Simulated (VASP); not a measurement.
Set up this calculation in VASP 6.6.1, as the native input.

- Task: single point
- Functional: PBEsol
- Potentials or basis: VASP PAW PBE potentials, release 64 (Be)
- Cutoff: 600 eV
- k mesh: 18 × 18 × 18
- Occupations: gaussian, width 0.1 eV
- Spin: no spin polarisation
- Dipole correction: no
- Further INCAR settings: ALGO = Normal; EDIFF = 1e-06; NBANDS = 7

The structure of Be lies in POSCAR:

```
Be
1.0
    0.0000000000      2.0901949880      2.0901949880
    2.0901949880      0.0000000000      2.0901949880
    2.0901949880      2.0901949880      0.0000000000
Be
1
Direct
    0.0000000000      0.0000000000      0.0000000000
```

This isn't the form of Be at room conditions, which is hcp.

This cell differs from its parent crystal: Sr replaced by Be, lengths x 0.695, strained.

One way to write it, as run:

INCAR

```
PREC = Accurate
ENCUT = 600
EDIFF = 1E-6
ISMEAR = 0
SIGMA = 0.1
LREAL = F
LASPH = T
NELM = 120
ALGO = Normal
ISIF = 2
LWAVE = F
LCHARG = F
GGA = PS
NBANDS = 7
GGA_COMPAT = F
```

KPOINTS

```
Automatic mesh
0
Gamma
  18 18 18
```

Potentials or basis: VASP PAW PBE potentials, release 64 (Be).

Command:

```console
$ cat potpaw_PBE.64/Be/POTCAR > POTCAR
$ mpirun -np 1 vasp_std > vasp.out
```

It gave:

* Pressure: -23.2 GPa
* Band gap on the k mesh: zero (bands 1 and 2 overlap by 1.81 eV)

Caveat: the cell differs from its parent crystal (Sr replaced by Be, lengths x 0.695, strained); the cell stands under tension; the PAW data sets were made with another functional, which shifts forces and pressure a little.

Run time: 10 s on 1 thread of Intel(R) Xeon(R) Platinum 8259CL CPU @ 2.50GHz (Skylake/Cascade Lake), on a shared host, peak memory 0.15 GiB.
